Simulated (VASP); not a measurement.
# Ti (Fd-3m) in VASP: notebook

Runs on Ti. Level: revPBE. Tasks: single point.

All numbers are computed with VASP 6.6.1; they aren't measurements. Logs are shortened: lines on timing, memory, paths and dates and some standing lists are left out, and cuts for length are marked.

**1. The cell of the first run**

Symmetry: Fd-3m, No. 227, cubic system. Conventional cell: a = 5.711 Å, b = 5.711 Å, c = 5.711 Å, α = 90.00°, β = 90.00°, γ = 90.00°. Within 3.3 Å of Ti (site symmetry -43m) lie 4 Ti at 2.47 Å.

This isn't the form of Ti at room conditions, which is hcp.

**2. Single point, revPBE (23.29 Å³/atom)**

The input, INCAR:

```
PREC = Accurate
ENCUT = 500
EDIFF = 1E-6
ISMEAR = -1
SIGMA = 0.1
LREAL = F
LASPH = T
NELM = 120
ALGO = Normal
ISIF = 2
LWAVE = F
LCHARG = F
GGA = RE
NBANDS = 19
GGA_COMPAT = F
```

The input, KPOINTS:

```
Automatic mesh
0
Gamma
  11 11 11
```

The input, POSCAR:

```
Ti
1.0
    0.0000000000      2.8556644588      2.8556644588
    2.8556644588      0.0000000000      2.8556644588
    2.8556644588      2.8556644588      0.0000000000
Ti
2
Direct
    0.1250000000      0.1250000000      0.1250000000
    0.8750000000      0.8750000000      0.8750000000
```

Potentials or basis: VASP PAW PBE potentials, release 64 (Ti_sv).

Launch:

```console
$ cat potpaw_PBE.64/Ti_sv/POTCAR > POTCAR
$ mpirun -np 1 vasp_std > vasp.out
```

OUTCAR:

```text
PREC = Accurate
   ENCUT = 500
   EDIFF = 1E-6
   ISMEAR = -1
   LREAL = F
   LASPH = T
   NELM = 120
   ISIF = 2
   GGA = RE

 ion  position               nearest neighbor table
   1  0.125  0.125  0.125-   2 2.47   2 2.47   2 2.47   2 2.47
   2  0.875  0.875  0.875-   1 2.47   1 2.47   1 2.47   1 2.47

  LATTYP: Found a face centered cubic cell.
 ALAT       =     5.7113289176

  Lattice vectors:

 A1 = (   0.0000000000,   2.8556644588,   2.8556644588)
 A2 = (   2.8556644588,   0.0000000000,   2.8556644588)
 A3 = (   2.8556644588,   2.8556644588,   0.0000000000)

Analysis of symmetry for initial positions (statically):
=====================================================================
 Subroutine PRICEL returns:
 Original cell was already a primitive cell.

 Routine SETGRP: Setting up the symmetry group for a
 face centered cubic supercell.

 Subroutine GETGRP returns: Found 48 space group operations
 (whereof 12 operations were pure point group operations)
 out of a pool of 48 trial point group operations.

The static configuration has the point symmetry D_3d.
 The point group associated with its full space group is O_h .

Analysis of symmetry for dynamics (positions and initial velocities):
=====================================================================
 Subroutine PRICEL returns:
 Original cell was already a primitive cell.

 Routine SETGRP: Setting up the symmetry group for a
 face centered cubic supercell.

 Subroutine GETGRP returns: Found 48 space group operations
 (whereof 12 operations were pure point group operations)
 out of a pool of 48 trial point group operations.

The dynamic configuration has the point symmetry D_3d.
 The point group associated with its full space group is O_h .

 Subroutine INISYM returns: Found 48 space group operations
 (whereof 12 operations are pure point group operations),
 and found     1 'primitive' translations

----------------------------------------------------------------------------------------

                                     Primitive cell

  volume of cell :      46.5749

  direct lattice vectors                    reciprocal lattice vectors
     0.000000000  2.855664459  2.855664459    -0.175090599  0.175090599  0.175090599
     2.855664459  0.000000000  2.855664459     0.175090599 -0.175090599  0.175090599
     2.855664459  2.855664459  0.000000000     0.175090599  0.175090599 -0.175090599

  length of vectors
     4.038519407  4.038519407  4.038519407     0.303265813  0.303265813  0.303265813

  position of ions in fractional coordinates (direct lattice)
     0.125000000  0.125000000  0.125000000
     0.875000000  0.875000000  0.875000000

  ion indices of the primitive-cell ions
   primitive index   ion index
                 1           1
                 2           2

----------------------------------------------------------------------------------------

 KPOINTS: Automatic mesh

Automatic generation of k-mesh.
 Grid dimensions read from file:
 generate k-points for:   11   11   11

 Generating k-lattice:

  Cartesian coordinates                     Fractional coordinates (reciprocal lattice)
    -0.015917327  0.015917327  0.015917327     0.090909091  0.000000000  0.000000000
     0.015917327 -0.015917327  0.015917327     0.000000000  0.090909091  0.000000000
     0.015917327  0.015917327 -0.015917327     0.000000000  0.000000000  0.090909091

  Length of vectors
     0.027569619  0.027569619  0.027569619

  Shift w.r.t. Gamma in fractional coordinates (k-lattice)
     0.000000000  0.000000000  0.000000000

 Subroutine IBZKPT returns following result:
 ===========================================

 Found     56 irreducible k-points:

 Following reciprocal coordinates:
            Coordinates               Weight
  0.000000  0.000000  0.000000      1.000000
  0.090909  0.000000  0.000000      8.000000
  0.181818  0.000000  0.000000      8.000000
  0.272727  0.000000  0.000000      8.000000
  0.363636  0.000000  0.000000      8.000000
  0.454545  0.000000  0.000000      8.000000
[... 16 lines left out ...]
 -0.272727  0.181818  0.000000     24.000000
 -0.181818  0.181818  0.000000     12.000000
 [... further k-points ...]
   k-points           NKPTS =     56   k-points in BZ     NKDIM =     56   number of bands    NBANDS=     19
   number of dos      NEDOS =    301   number of ions     NIONS =      2
   total plane-waves  NPLWV =  27000
   dimension x,y,z NGX =    30 NGY =   30 NGZ =   30
   dimension x,y,z NGXF=    60 NGYF=   60 NGZF=   60
   ions per type =               2
   NGX,Y,Z   is equivalent  to a cutoff of  12.35, 12.35, 12.35 a.u.
   NGXF,Y,Z  is equivalent  to a cutoff of  24.70, 24.70, 24.70 a.u.
 SYSTEM =  unknown system
   PREC   = accura    normal or accurate (medium, high low for compatibility)
   ISTART =      0    job   : 0-new  1-cont  2-samecut
   ICHARG =      2    charge: 1-file 2-atom 10-const
   ISPIN  =      1    spin polarized calculation?
   LNONCOLLINEAR =      F non collinear calculations
   LSORBIT =      F    spin-orbit coupling
   LASPH  =      T    aspherical Exc in radial PAW
   ENCUT  =  500.0 eV  36.75 Ry    6.06 a.u.   7.36  7.36  7.36*2*pi/ulx,y,z
   NELM   =    120;   NELMIN=  2; NELMDL= -5     # of ELM steps
   EDIFF  = 0.1E-05   stopping-criterion for ELM
   LREAL  =      F    real-space projection
   EDIFFG = 0.1E-04   stopping-criterion for IOM
   NSW    =      0    number of steps for IOM
   IBRION =     -1    ionic relax: 0-MD 1-quasi-New 2-CG
   NFREE  =      0    steps in history (QN), initial steepest desc. (CG)
   ISIF   =      2    stress and relaxation
   ISYM   =      2    0-nonsym 1-usesym 2-fastsym
   POTIM  = 0.5000    time-step for ionic-motion
   TEBEG  =    0.0;   TEEND  =   0.0 temperature during run
   PSTRESS=    0.0 pullay stress
   NELECT =      24.0000    total number of electrons
   NUPDOWN=      -1.0000    fix difference up-down
   EMIN   =  10.00;   EMAX   =-10.00  energy-range for DOS
   EFERMI =   0.00;   METHOD = LEGACY
   ISMEAR =    -1;   SIGMA  =   0.10  broadening in eV -4-tet -1-fermi 0-gaus
   EFERMI_NEDOS =   21; number of points for ismear=-14 and -15
   IALGO  =     38    algorithm
   IMIX   =      4    mixing-type and parameters
     AMIX     =   0.40;   BMIX     =  1.00
     AMIX_MAG =   1.60;   BMIX_MAG =  1.00
  volume/ion in A,a.u.               =      23.29       157.15
  Fermi-wavevector in a.u.,A,eV,Ry     =   1.312486  2.480239 23.437667  1.722620
  Thomas-Fermi vector in A             =   2.442875
   LORBIT       =      0    0 simple, 1 ext, 2 COOP (PROOUT), +10 PAW based schemes
   GGA     = RE    functional components
   LHFCALC =     F    Hartree Fock is set to
   AEXX    =    0.0000 exact exchange contribution
   IVDW    =     0    specifies the selected vdW correction
   LEPSILON=     F    determine dielectric tensor
   LRPA    =     F    only Hartree local field effects (RPA)
 non-spin polarized calculation
  energy-cutoff  :      500.00
  volume of cell :       46.57
 maximum number of plane-waves:      1243
 NGX is ok and might be reduce to    30

 number of electron      24.0000000 magnetization

 Free energy of the ion-electron system (eV)
  ---------------------------------------------------
  ext. energy  EPLUGINS =         0.00000000
  ---------------------------------------------------
  free energy    TOTEN  =       -10.43892559 eV

  energy without entropy =      -10.22149682  energy(sigma->0) =      -10.33021120

 E-fermi :   5.2988     XC(G=0):  -9.8087

 val. band max:        5.2918611583   @ k =   0.4545   0.2727   0.0909
 cond. band min:       5.2993074582   @ k =   0.3636   0.1818   0.0000
 fundamental gap:      0.0074462999
 Fermi energy:         5.2987613763

 k-point     1 :       0.0000    0.0000    0.0000
  band No.  band energies     occupation
      1     -51.5287      2.00000
      2     -51.0624      2.00000
      3     -27.9252      2.00000
      4     -27.9252      2.00000
      5     -27.9252      2.00000
      6     -27.2315      2.00000
[... 11 lines left out ...]
     18       9.1013      0.00000
     19       9.1013      0.00000

 k-point     2 :       0.0909    0.0000    0.0000
  band No.  band energies     occupation
      1     -51.5217      2.00000
      2     -51.0695      2.00000
      3     -27.9326      2.00000
      4     -27.9326      2.00000
      5     -27.9254      2.00000
      6     -27.2325      2.00000
[... 11 lines left out ...]
     18       9.0936      0.00000
     19       9.0936      0.00000

 k-point     3 :       0.1818    0.0000    0.0000
  band No.  band energies     occupation
      1     -51.5019      2.00000
      2     -51.0900      2.00000
      3     -27.9519      2.00000
      4     -27.9519      2.00000
      5     -27.9263      2.00000
      6     -27.2348      2.00000
[... 11 lines left out ...]
     18       9.0627      0.00000
     19       9.0627      0.00000

 k-point     4 :       0.2727    0.0000    0.0000
  band No.  band energies     occupation
      1     -51.4726      2.00000
      2     -51.1202      2.00000
      3     -27.9756      2.00000
      4     -27.9756      2.00000
      5     -27.9282      2.00000
      6     -27.2372      2.00000
[... 11 lines left out ...]
     18       8.9896      0.00000
     19       8.9896      0.00000

 k-point     5 :       0.3636    0.0000    0.0000
  band No.  band energies     occupation
      1     -51.4403      2.00000
      2     -51.1533      2.00000
      3     -27.9962      2.00000
      4     -27.9962      2.00000
      5     -27.9307      2.00000
      6     -27.2385      2.00000
[... 11 lines left out ...]
     18       8.8597      0.00000
     19       8.8597      0.00000
[... 334 lines left out ...]
      2     -51.2050      2.00000
      3     -28.0803      2.00000
      4     -28.0336      2.00000
      5     -27.8133      2.00000
      6     -27.3512      2.00000
[... 11 lines left out ...]
     18       8.7315      0.00000
     19       8.8173      0.00000

 k-point    22 :      -0.3636    0.1818    0.0000
  band No.  band energies     occupation
      1     -51.4001      2.00000
      2     -51.1943      2.00000
      3     -28.0800      2.00000
      4     -28.0198      2.00000
      5     -27.8254      2.00000
      6     -27.3383      2.00000
[... 11 lines left out ...]
     18       8.3334      0.00000
     19       9.0835      0.00000

 k-point    23 :      -0.2727    0.1818    0.0000
  band No.  band energies     occupation
      1     -51.4294      2.00000
      2     -51.1645      2.00000
      3     -28.0625      2.00000
      4     -27.9980      2.00000
      5     -27.8490      2.00000
      6     -27.3141      2.00000
[... 11 lines left out ...]
     18       8.2797      0.00000
     19       9.2167      0.00000

 k-point    24 :      -0.1818    0.1818    0.0000
  band No.  band energies     occupation
      1     -51.4615      2.00000
      2     -51.1316      2.00000
      3     -28.0300      2.00000
      4     -27.9744      2.00000
      5     -27.8785      2.00000
      6     -27.2840      2.00000
[... 11 lines left out ...]
     18       8.5698      0.00000
     19       9.2394      0.00000

 [... further k-points ...]

------------------------ aborting loop because EDIFF is reached ----------------------------------------

  FORCE on cell =-STRESS in cart. coord.  units (eV):
  Direction    XX          YY          ZZ          XY          YZ          ZX
  --------------------------------------------------------------------------------------
  -------------------------------------------------------------------------------------
  Total        0.3664843      0.3664843      0.3664843     -0.0000000      0.0000000      0.0000000
  in kB       12.6070767     12.6070767     12.6070767     -0.0000000      0.0000000      0.0000000
  external PRESSURE =      12.6070767 kB  Pullay stress =       0.0000000 kB

 VOLUME and BASIS-vectors are now :
 -----------------------------------------------------------------------------
  energy-cutoff  :      500.00
  volume of cell :       46.57
      direct lattice vectors                 reciprocal lattice vectors
     0.000000000  2.855664459  2.855664459    -0.175090599  0.175090599  0.175090599
     2.855664459  0.000000000  2.855664459     0.175090599 -0.175090599  0.175090599
     2.855664459  2.855664459  0.000000000     0.175090599  0.175090599 -0.175090599

 POSITION                                       TOTAL-FORCE (eV/Angst)
 -----------------------------------------------------------------------------------
      0.71392      0.71392      0.71392         0.000000      0.000000      0.000000
      4.99741      4.99741      4.99741        -0.000000     -0.000000     -0.000000
 -----------------------------------------------------------------------------------
    total drift:                               -0.000000      0.000000      0.000000

  FREE ENERGIE OF THE ION-ELECTRON SYSTEM (eV)
  ---------------------------------------------------
  free  energy   TOTEN  =       -10.4389255891 eV

  energy  without entropy=      -10.2214968199  energy(sigma->0) =      -10.33021120
```

Wall time 76 s (1 thread of Intel Xeon (Emerald Rapids), shared host); peak memory 0.19 GiB.

Results:

* Free energy: -10.4389 eV
* Pressure: 1.3 GPa
* Band gap on the k mesh: zero (bands 12 and 13 overlap by 0.19 eV)

Caveat: the PAW data sets were made with another functional, which shifts forces and pressure a little.

**3. Single point, revPBE (25.23 Å³/atom)**

This run uses another cell than the first one, of 25.23 Å³/atom.

The input, INCAR:

```
ALGO     = Normal         # electronic algorithm
EDIFF    = 1E-6           # SCF threshold, eV
ENCUT    = 500            # plane-wave cutoff, eV
GGA      = RE             # functional
GGA_COMPAT= F            
ISIF     = 2              # what is computed and relaxed
ISMEAR   = -1             # smearing method
LASPH    = T              # aspherical terms in the spheres
LCHARG   = T              # write CHGCAR
LELF     = T              # ELF
LREAL    = F              # projectors in reciprocal space
LVHAR    = T            
LWAVE    = F              # write WAVECAR
NBANDS   = 19             # bands
NELM     = 120            # most SCF steps
PREC     = Accurate       # precision mode
SIGMA    = 0.1            # smearing width, eV
```

The input, KPOINTS:

```
k-points
0
Gamma
  11 11 11
```

The input, POSCAR:

```
Ti
1.0
    0.0000000000      2.9328816960      2.9328816960
    2.9328816960      0.0000000000      2.9328816960
    2.9328816960      2.9328816960      0.0000000000
Ti
2
Direct
    0.1250000000      0.1250000000      0.1250000000
    0.8750000000      0.8750000000      0.8750000000
```

Potentials or basis: VASP PAW PBE potentials, release 64 (Ti_sv).

Launch:

```console
$ cat potpaw_PBE.64/Ti_sv/POTCAR > POTCAR
$ mpirun -np 1 vasp_std > vasp.out
```

Wall time 50 s (1 thread of Intel Xeon 8481C, shared host); peak memory 0.19 GiB.

Results (log left out):

```yaml
Free_energy: -10.4423 eV
Pressure: -1.0 GPa
Band_gap_on_the_k_mesh: zero (bands 12 and 13 overlap by 0.18 eV)
```

Levels at points of the mesh, in eV from the Fermi level:
```tsv
k point	band 9	band 10	band 11	band 12	band 13	band 14	band 15	band 16
(0.00, 0.00, 0.00)	-4.61	-0.45	-0.45	-0.13	-0.13	-0.13	1.56	1.56
```

Caveat: the PAW data sets were made with another functional, which shifts forces and pressure a little.
